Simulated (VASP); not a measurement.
# SiC (F-43m) in VASP: further runs, part 2 of 2

VASP 6.6.1. The steps go on from the part before.

**4. Single point, r2SCAN**

POSCAR reads:

```
SiC
1.0
    0.0000000000      2.1780523476      2.1780523476
    2.1780523476      0.0000000000      2.1780523476
    2.1780523476      2.1780523476      0.0000000000
Si C
1 1
Direct
    0.0000000000      0.0000000000      0.0000000000
    0.2500000000      0.2500000000      0.2500000000
```

INCAR.step1 reads:

```
ALGO = Normal
EDIFF = 1E-5
ENCUT = 660
GGA = PE
GGA_COMPAT = F
ISMEAR = 0
LASPH = T
LCHARG = F
LREAL = F
LWAVE = T
NBANDS = 11
NELM = 120
PREC = Accurate
SIGMA = 0.01
```

INCAR.step2 reads:

```
ALGO = Normal
EDIFF = 1E-6
ENCUT = 660
GGA_COMPAT = F
ISIF = 2
ISMEAR = 0
ISTART = 1
LASPH = T
LCHARG = F
LMIXTAU = T
LREAL = F
LWAVE = F
METAGGA = R2SCAN
NBANDS = 11
NELM = 120
PREC = Accurate
SIGMA = 0.01
```

KPOINTS reads:

```
k-points
0
Gamma
  4 4 4
```

Potentials or basis: VASP PAW PBE potentials, release 64 (Si, C).

Command:

```
cat potpaw_PBE.64/Si/POTCAR potpaw_PBE.64/C/POTCAR > POTCAR
cp INCAR.step1 INCAR
mpirun -np 1 vasp_std > vasp.out
cp INCAR.step2 INCAR
mpirun -np 1 vasp_std > vasp.out
```

OUTCAR:

```text
EDIFF = 1E-6
   ENCUT = 660
   ISIF = 2
   ISMEAR = 0
   ISTART = 1
   LASPH = T
   LREAL = F
   METAGGA = R2SCAN
   NELM = 120
   PREC = Accurate

 ion  position               nearest neighbor table
   1  0.000  0.000  0.000-   2 1.89   2 1.89   2 1.89   2 1.89
   2  0.250  0.250  0.250-   1 1.89   1 1.89   1 1.89   1 1.89

  LATTYP: Found a face centered cubic cell.
 ALAT       =     4.3561046952

  Lattice vectors:

 A1 = (   0.0000000000,   2.1780523476,   2.1780523476)
 A2 = (   2.1780523476,   0.0000000000,   2.1780523476)
 A3 = (   2.1780523476,   2.1780523476,   0.0000000000)

Analysis of symmetry for initial positions (statically):
=====================================================================
 Subroutine PRICEL returns:
 Original cell was already a primitive cell.

 Routine SETGRP: Setting up the symmetry group for a
 face centered cubic supercell.

 Subroutine GETGRP returns: Found 24 space group operations
 (whereof 24 operations were pure point group operations)
 out of a pool of 48 trial point group operations.

The static configuration has the point symmetry T_d .

[... 152 lines left out ...]
  band No.  band energies     occupation
      1      -8.1592      2.00000
      2       8.0458      2.00000
      3       8.0458      2.00000
      4       8.0458      2.00000
      5      14.8907      0.00000
      6      15.8676      0.00000
      7      15.8676      0.00000
      8      15.8676      0.00000
      9      23.2199      0.00000
     10      23.2199      0.00000
     11      25.7754      0.00000
[... 85 lines left out ...]
 k-point     8 :      -0.2500    0.5000    0.2500
  band No.  band energies     occupation
      1      -2.8322      2.00000
      2       0.7855      2.00000
      3       2.8465      2.00000
      4       3.2085      2.00000
      5      13.7518      0.00000
      6      18.1576      0.00000
      7      18.2732      0.00000
      8      18.4773      0.00000
      9      23.3903      0.00000
     10      26.6354      0.00000
     11      30.3160      0.00000

------------------------ aborting loop because EDIFF is reached ----------------------------------------

  FORCE on cell =-STRESS in cart. coord.  units (eV):
  Direction    XX          YY          ZZ          XY          YZ          ZX
  --------------------------------------------------------------------------------------
  -------------------------------------------------------------------------------------
  Total       -0.0046626     -0.0046626     -0.0046626     -0.0000000      0.0000000      0.0000000
  in kB       -0.3614976     -0.3614976     -0.3614976     -0.0000000      0.0000000      0.0000000
  external PRESSURE =      -0.3614976 kB  Pullay stress =       0.0000000 kB

 VOLUME and BASIS-vectors are now :
 -----------------------------------------------------------------------------
  energy-cutoff  :      660.00
  volume of cell :       20.66
      direct lattice vectors                 reciprocal lattice vectors
     0.000000000  2.178052348  2.178052348    -0.229562894  0.229562894  0.229562894
     2.178052348  0.000000000  2.178052348     0.229562894 -0.229562894  0.229562894
     2.178052348  2.178052348  0.000000000     0.229562894  0.229562894 -0.229562894

 POSITION                                       TOTAL-FORCE (eV/Angst)
 -----------------------------------------------------------------------------------
      0.00000      0.00000      0.00000         0.000000      0.000000      0.000000
      1.08903      1.08903      1.08903        -0.000000     -0.000000     -0.000000
 -----------------------------------------------------------------------------------
    total drift:                               -0.000000     -0.000000     -0.000000

  FREE ENERGIE OF THE ION-ELECTRON SYSTEM (eV)
  ---------------------------------------------------
  free  energy   TOTEN  =       -19.2112257963 eV

  energy  without entropy=      -19.2112257963  energy(sigma->0) =      -19.21122580
```

OUTCAR.step1:

```text
EDIFF = 1E-5
   ENCUT = 660
   GGA = PE
   ISMEAR = 0
   LASPH = T
[... 314 lines left out ...]
 -----------------------------------------------------------------------------------
      0.00000      0.00000      0.00000        -0.000000     -0.000000     -0.000000
      1.08903      1.08903      1.08903         0.000000      0.000000      0.000000
 -----------------------------------------------------------------------------------
    total drift:                               -0.000000     -0.000000     -0.000000

  FREE ENERGIE OF THE ION-ELECTRON SYSTEM (eV)
  ---------------------------------------------------
  free  energy   TOTEN  =       -14.9346486661 eV

  energy  without entropy=      -14.9346486661  energy(sigma->0) =      -14.93464867
```

Wall time 17 s (1 thread of Intel Xeon Platinum 8259CL at 2.50GHz (Skylake/Cascade Lake), shared host); peak memory 0.15 GiB.

What came out:

```yaml
Free_energy: -19.2112 eV
Pressure: 0.0 GPa
Band_gap_on_the_k_mesh: 1.69 eV, indirect (least direct gap 5.04 eV)
```

Caveat: the k points lie up to 0.62 Å⁻¹ apart; the PAW data sets were made with another functional, which shifts forces and pressure a little.

**5. Overview**

```tsv
level	potentials or basis	k mesh	cutoff (eV)	gap on the mesh (eV)	pressure (GPa)
LDA	VASP PAW LDA potentials, release 64 (Si, C)	4 × 4 × 4	600	1.25	-3.5
PBE	VASP PAW PBE potentials, release 64 (Si, C)	6 × 6 × 6	600	1.35	3.4
r2SCAN	VASP PAW PBE potentials, release 64 (Si, C)	4 × 4 × 4	660	1.69	0.0
```

Alike in all rows: task single point; no spin polarisation; cell as given; smearing gaussian 0.01 eV.

Caveats: some runs use coarse meshes; the PAW data sets were made with another functional, which shifts forces and pressure a little (some runs).

Absolute energies hang on the potentials; compare differences alone.
